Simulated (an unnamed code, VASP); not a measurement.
## Two plane-wave programs on KBr

File INCAR:

```
PREC = Accurate
ENCUT = 520
EDIFF = 1E-7
ISMEAR = -1
SIGMA = 0.05
LREAL = F
LASPH = T
NELM = 100
ALGO = Normal
ISIF = 2
LWAVE = F
LCHARG = F
GGA = PE
NBANDS = 15
```

The input KPOINTS:

```
regular mesh
0
Gamma
  4 4 4
```

File POSCAR:

```
KBr
1.0
    0.0000000000      3.3500000000      3.3500000000
    3.3500000000      0.0000000000      3.3500000000
    3.3500000000      3.3500000000      0.0000000000
K Br
1 1
Direct
    0.0051703009      0.0051703009      0.0051703009
    0.5000000000      0.5000000000      0.5000000000
```

Input for the unnamed code:

```yaml
crystal:
  lattice:
    - [0.0, 3.35, 3.35]
    - [3.35, 0.0, 3.35]
    - [3.35, 3.35, 0.0]
  atoms:
    - { symbol: K, position: [0.0051703009, 0.0051703009, 0.0051703009] }
    - { symbol: Br, position: [0.5, 0.5, 0.5] }
kpoints:
  mp_grid: { grid: [4, 4, 4] }
hamiltonian:
  xc: pbe
  pseudopotentials:
    kind: paw
    paw:
      Br: "pseudopotentials/pbe/paw/dft_paw_generated_hard_1/Br.paw"
      K: "pseudopotentials/pbe/paw/dft_paw_generated_hard_1/K.paw"
scf:
  occupations: { method: fermi_dirac, width: 0.05 }
  convergence: { dr2_threshold: "1e-10 eV" }
output:
  forces: true
  stress: true
  eigenvalues: true
```

Alike in both runs: task single point; functional PBE; k mesh 4 × 4 × 4; occupations fermi-dirac, width 0.05 eV; no spin polarisation.

```csv
,VASP,unnamed code
version,VASP 6.6.1,unnamed-code development build
potentials or method,"VASP PAW PBE potentials, release 64 (K_sv, Br), cutoff 520 eV","plane waves, PAW datasets (generated hard set"
valence electrons in the cell,16,26
```

|  | VASP | unnamed code | unnamed code less VASP |
| --- | --- | --- | --- |
| gap on the k mesh at the Fermi level (eV) | 4.32 | 4.32 | +0.002 |
| least direct gap on the mesh (eV) | 4.32 | 4.32 | +0.002 |
| rms of the force components (eV/Å) | 0.035 | 0.034 | -0.0005 |

Atom by atom the forces differ by 0.001 eV/Å (rms over components). The functional is the same, so the differences come from potentials, cutoffs and numerics. VASP's potentials hold 16 valence electrons a cell and the unnamed code's 26, so a difference there can come from the potentials and not from the codes. The unnamed code's warnings: cutoff auto derived.

Wall times: unnamed code, 4.1 s on one thread (processor not recorded). The hosts were shared, so the times are rough.
